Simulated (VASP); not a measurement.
# Pt (Im-3m) in VASP: elastic constants with PBEsol

Aim: the elastic constants of Pt with PBEsol.

All numbers are computed with VASP 6.6.1; they aren't measurements. Logs are shortened: lines on timing, memory, paths and dates and some standing lists are left out, and cuts for length are marked.

## Step 1: The cell of the first run

Symmetry: Im-3m, No. 229, cubic system. Conventional cell: a = 3.168 Å, b = 3.168 Å, c = 3.168 Å, α = 90.00°, β = 90.00°, γ = 90.00°. Pt (site symmetry m-3m) has 14 Pt at 2.74 to 3.17 Å within 3.6 Å.

This isn't the form of Pt at room conditions, which is fcc.

## Step 2: Elastic constants, PBEsol

Contents of INCAR:

```
SYSTEM = Pt
ALGO     = Normal         ! electronic algorithm
EDIFF    = 1E-8           ! SCF threshold, eV
ENCUT    = 500            ! plane-wave cutoff, eV
GGA      = PS             ! functional
GGA_COMPAT= .FALSE.      
IBRION   = 6              ! ionic algorithm
ISIF     = 3              ! what is computed and relaxed
ISMEAR   = 0              ! smearing method
LASPH    = .TRUE.         ! aspherical terms in the spheres
LCHARG   = .TRUE.         ! write CHGCAR
LREAL    = .FALSE.        ! projectors in reciprocal space
LWAVE    = .FALSE.        ! write WAVECAR
NBANDS   = 11             ! bands
NELM     = 120            ! most SCF steps
NFREE    = 2            
NSW      = 1              ! ionic steps
POTIM    = 0.015          ! step
PREC     = Accurate       ! precision mode
SIGMA    = 0.1            ! smearing width, eV
```

Contents of KPOINTS:

```
k-points
0
G
  19 19 19
  0 0 0
```

Contents of POSCAR:

```
Pt
1.0
   -1.5842200000      1.5842200000      1.5842200000
    1.5842200000     -1.5842200000      1.5842200000
    1.5842200000      1.5842200000     -1.5842200000
Pt
1
Direct
    0.0000000000      0.0000000000      0.0000000000
```

Potentials or basis: VASP PAW PBE potentials, release 64 (Pt).

The run is started by

```bash
> cat potpaw_PBE.64/Pt/POTCAR > POTCAR
> mpirun -np 1 vasp_std > vasp.out
```

OUTCAR:

```text
SYSTEM = Pt
   EDIFF = 1E-8
   ENCUT = 500
   GGA = PS
   IBRION = 6
   ISIF = 3
   ISMEAR = 0
   LASPH = .TRUE.
   LREAL = .FALSE.
   NELM = 120
   NFREE = 2
   NSW = 1
   POTIM = 0.015
   PREC = Accurate

 ion  position               nearest neighbor table
   1  0.000  0.000  0.000-

  LATTYP: Found a body centered cubic cell.
 ALAT       =     3.1684400000

  Lattice vectors:

 A1 = (  -1.5842200000,   1.5842200000,   1.5842200000)
 A2 = (   1.5842200000,  -1.5842200000,   1.5842200000)
 A3 = (   1.5842200000,   1.5842200000,  -1.5842200000)

Analysis of symmetry for initial positions (statically):
=====================================================================
 Subroutine PRICEL returns:
 Original cell was already a primitive cell.

 Routine SETGRP: Setting up the symmetry group for a
 body centered cubic supercell.

 Subroutine GETGRP returns: Found 48 space group operations
 (whereof 48 operations were pure point group operations)
 out of a pool of 48 trial point group operations.

The static configuration has the point symmetry O_h .

Analysis of symmetry for dynamics (positions and initial velocities):
=====================================================================
 Subroutine PRICEL returns:
 Original cell was already a primitive cell.

 Routine SETGRP: Setting up the symmetry group for a
 body centered cubic supercell.

 Subroutine GETGRP returns: Found 48 space group operations
 (whereof 48 operations were pure point group operations)
 out of a pool of 48 trial point group operations.

The dynamic configuration has the point symmetry O_h .

 Subroutine INISYM returns: Found 48 space group operations
 (whereof 48 operations are pure point group operations),
 and found     1 'primitive' translations

----------------------------------------------------------------------------------------
[... 591 lines left out ...]

 number of electron      10.0000000 magnetization

------------------------ aborting loop because EDIFF is reached ----------------------------------------
[... 65 lines left out ...]
--------------------------------------- Ionic step       15  -------------------------------------------

 number of electron      10.0000000 magnetization

 Free energy of the ion-electron system (eV)
  ---------------------------------------------------
  ext. energy  EPLUGINS =         0.00000000
  ---------------------------------------------------
  free energy    TOTEN  =        -6.82103642 eV

  energy without entropy =       -6.81252020  energy(sigma->0) =       -6.81677831

 E-fermi :   9.8963     XC(G=0): -13.3081

 val. band max:        9.8959491378   @ k =  -0.3684   0.4211   0.3158
 cond. band min:       9.8968609392   @ k =  -0.3684   0.4211   0.2105
 fundamental gap:      0.0009118013
 Fermi energy:         9.8962638009

 k-point     1 :       0.0000    0.0000    0.0000
  band No.  band energies     occupation
      1       0.4059      2.00000
      2       6.4532      2.00000
      3       6.4532      2.00000
      4       6.4532      2.00000
      5       8.9404      2.00000
      6       8.9404      2.00000
      7      26.9877      0.00000
      8      26.9877      0.00000
      9      26.9877      0.00000
     10      36.9133      0.00000
     11      36.9133      0.00000
[... 350 lines left out ...]
  FREE ENERGIE OF THE ION-ELECTRON SYSTEM (eV)
  ---------------------------------------------------
  free  energy   TOTEN  =        -6.8210364236 eV

  energy  without entropy=       -6.8125201972  energy(sigma->0) =       -6.81677831

 INTERNAL STRAIN TENSORS FROM STRAINED CELLS
 ============================================

 INTERNAL STRAIN TENSOR FOR ION    1 for displacements in x,y,z  (eV/Angst):
          X           Y           Z          XY          YZ          ZX
  --------------------------------------------------------------------------------
  x    -0.00000    -0.00000    -0.00000    -0.00000     0.00000     0.00000
  y    -0.00000     0.00000     0.00000     0.00000    -0.00000    -0.00000
  z     0.00000    -0.00000     0.00000     0.00000    -0.00000     0.00000

 INTERNAL STRAIN TENSORS FROM DISPLACED ATOMS
 ============================================

 INTERNAL STRAIN TENSOR FOR ION    1 for displacements in x,y,z  (eV/Angst):
          X           Y           Z          XY          YZ          ZX
  --------------------------------------------------------------------------------
  x     0.00000     0.00000     0.00000     0.00000     0.00000     0.00000
  y     0.00000     0.00000     0.00000     0.00000     0.00000     0.00000
  z     0.00000     0.00000     0.00000     0.00000     0.00000     0.00000

 Eigenvectors and eigenvalues of the dynamical matrix
 ----------------------------------------------------

   1 f  =    0.000000 THz     0.000000 2PiTHz    0.000000 cm-1     0.000000 meV
             X         Y         Z           dx          dy          dz
      0.000000  0.000000  0.000000    -0.209529   -0.977802    0.000000

   2 f  =    0.000000 THz     0.000000 2PiTHz    0.000000 cm-1     0.000000 meV
             X         Y         Z           dx          dy          dz
      0.000000  0.000000  0.000000     0.977802   -0.209529    0.000000

   3 f  =    0.000000 THz     0.000000 2PiTHz    0.000000 cm-1     0.000000 meV
             X         Y         Z           dx          dy          dz
      0.000000  0.000000  0.000000     0.000000    0.000000    1.000000

--------------------------------------------------------------------------------------------------------

 ELASTIC MODULI CONTR FROM IONIC RELAXATION (kBar)
 Direction    XX          YY          ZZ          XY          YZ          ZX
 --------------------------------------------------------------------------------
 XX           0.0000      0.0000      0.0000      0.0000      0.0000      0.0000
 YY           0.0000      0.0000      0.0000      0.0000      0.0000      0.0000
 ZZ           0.0000      0.0000      0.0000      0.0000      0.0000      0.0000
 XY           0.0000      0.0000      0.0000      0.0000      0.0000      0.0000
 YZ           0.0000      0.0000      0.0000      0.0000      0.0000      0.0000
 ZX           0.0000      0.0000      0.0000      0.0000      0.0000      0.0000
 --------------------------------------------------------------------------------

 TOTAL ELASTIC MODULI (kBar)
 Direction    XX          YY          ZZ          XY          YZ          ZX
 --------------------------------------------------------------------------------
 XX        1498.5543   2634.6658   2634.6658      0.0000     -0.0000      0.0000
 YY        2634.6658   1498.5543   2634.6658     -0.0000      0.0000      0.0000
 ZZ        2634.6658   2634.6658   1498.5543     -0.0000     -0.0000     -0.0000
 XY           0.0000     -0.0000     -0.0000   1289.3776      0.0000      0.0000
 YZ          -0.0000      0.0000     -0.0000      0.0000   1289.3776      0.0000
 ZX           0.0000      0.0000     -0.0000      0.0000      0.0000   1289.3776
 --------------------------------------------------------------------------------
```

OSZICAR:

```text
N       E                     dE             d eps       ncg     rms          rms(c)
DAV:   1     0.364987254873E+02    0.36499E+02   -0.51616E+03  4968   0.811E+02
DAV:   2    -0.668454450202E+01   -0.43183E+02   -0.41286E+02  5537   0.170E+02
[... 162 lines left out ...]
DAV:   2    -0.682140420378E+01   -0.33025E-02   -0.36809E-02  5455   0.176E+00    0.102E-01
DAV:   3    -0.682103454306E+01    0.36966E-03   -0.15840E-03  5497   0.256E-01    0.721E-03
DAV:   4    -0.682103575296E+01   -0.12099E-05   -0.12651E-05  5686   0.318E-02    0.367E-03
DAV:   5    -0.682103620309E+01   -0.45012E-06   -0.68954E-07  5674   0.525E-03    0.146E-03
DAV:   6    -0.682103642444E+01   -0.22135E-06   -0.87710E-08  5697   0.187E-03    0.286E-05
DAV:   7    -0.682103642364E+01    0.79581E-09   -0.53062E-10  3242   0.233E-04
  15 F= -.68210364E+01 E0= -.68167783E+01  d E =-.851623E-02
```

stdout:

```text
POSCAR found type information on POSCAR Pt
 POSCAR found :  1 types and       1 ions
 scaLAPACK will be used
 -----------------------------------------------------------------------------
|                                                                             |
|                                                                             |
|     You enforced a specific xc type in the INCAR file but a different       |
|     I HOPE YOU KNOW WHAT YOU ARE DOING!                                     |
|                                                                             |
 -----------------------------------------------------------------------------

 LDA part: xc-table for (Slater+PW92), standard interpolation
 POSCAR, INCAR and KPOINTS ok, starting setup
 FFT: planning ... GRIDC
 FFT: planning ... GRID_SOFT
 FFT: planning ... GRID
 WAVECAR not read
 entering main loop
 Found     1 degrees of freedom:
 Adding 6 more for cell shape distortion
 Finite differences POTIM= 0.01500 DOF=   7
 bond charge predicted
 Finite differences progress:
 bond charge predicted
 Finite differences progress:
 bond charge predicted
 Finite differences progress:
 bond charge predicted
 Finite differences progress:
 bond charge predicted
 Finite differences progress:
 bond charge predicted
 Finite differences progress:
 bond charge predicted
 Finite differences progress:
 bond charge predicted
 Finite differences progress:
 bond charge predicted
 Finite differences progress:
 bond charge predicted
 Finite differences progress:
 bond charge predicted
 Finite differences progress:
 bond charge predicted
 Finite differences progress:
 bond charge predicted
 Finite differences progress:
 bond charge predicted
 Finite differences progress:
```

Run time: 11 min. Hardware: 1 thread of AMD EPYC 9R45 (Zen 5), shared host; peak memory 0.56 GiB.

Results:

* Elastic constants C11, C12, C44: 139, 252, 129 GPa
* Voigt bulk modulus: 214 GPa

Elastic tensor in Voigt notation (GPa, in the Cartesian axes of the cell as first typed):
```
139 252 252   0   0   0
252 139 252   0   0   0
252 252 139   0   0   0
  0   0   0 129   0   0
  0   0   0   0 129   0
  0   0   0   0   0 129
```

Clamped-ion elastic tensor (GPa):
```
139 252 252   0   0   0
252 139 252   0   0   0
252 252 139   0   0   0
  0   0   0 129   0   0
  0   0   0   0 129   0
  0   0   0   0   0 129
```

Note on the elastic constants: the cell is under a tension of 11.2 GPa (a pressure of −11.2 GPa), the mean of the first three numbers on OUTCAR's first "in kB" line. By the convention of its IBRION = 6 tables, VASP leaves the pressure out of the nine constants of the upper-left block (C11, C12, …, C33). The slopes of stress against strain, which give the moduli and decide stability, include it. So 11.2 GPa was taken from those nine, and the others, such as C44, are unchanged. That makes C11 139 GPa in place of 150, and the Voigt bulk modulus 214 GPa in place of 226. The table in the OUTCAR excerpt is as VASP printed it.

Caveat: the cell is under stress, which shifts elastic constants; the elastic tensor has a negative eigenvalue, so either the cell is unstable as it stands or the mesh is too thin; the PAW data sets were made with another functional, which shifts forces and pressure a little; spin-orbit coupling is left out, which moves the levels of the heavy elements.
